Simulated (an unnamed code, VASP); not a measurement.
# AgO in VASP and in the unnamed code

```
CELL_PARAMETERS angstrom
2.47467 2.47467 0.00000
-2.47467 2.47467 0.00000
0.15749 0.15749 4.94934
ATOMIC_POSITIONS crystal
Ag 0.01192 0.00000 0.99986
Ag 0.51192 0.50000 0.49986
O 0.48808 0.00000 0.25014
O 0.98808 0.50000 0.75014
```

Change from the starting cell: shear of c along a, cell held, atoms relaxed: +4.5 %.

Alike in both runs: functional PBEsol; k mesh 12 × 12 × 8; occupations gaussian, width 0.1 eV; no spin polarisation.

The unnamed code relaxed the structure, and its values are those at the end. VASP's run is a single point on that final structure, the one shown.

|  | VASP | unnamed code |
| --- | --- | --- |
| version | VASP 6.6.1 | unnamed code |
| potentials or method | VASP PAW PBE potentials, release 64 (Ag, O), cutoff 520 eV | scalar-relativistic, plane waves, PAW |
| valence electrons in the cell | 34 | 50 |

|  | VASP | unnamed code | unnamed code less VASP |
| --- | --- | --- | --- |
| gap on the k mesh at the Fermi level (eV) | none | none | - |
| pressure (GPa) | -0.4 | -0.3 | +0.10 |

VASP's potentials were made for PBE, not for PBEsol. A gap of «none» marks a metal or a gap that the smearing closes. VASP's potentials hold 34 valence electrons a cell and the unnamed code's 50, so a difference there can come from the potentials and not from the codes. The unnamed code's warnings: stress scf threshold loose.
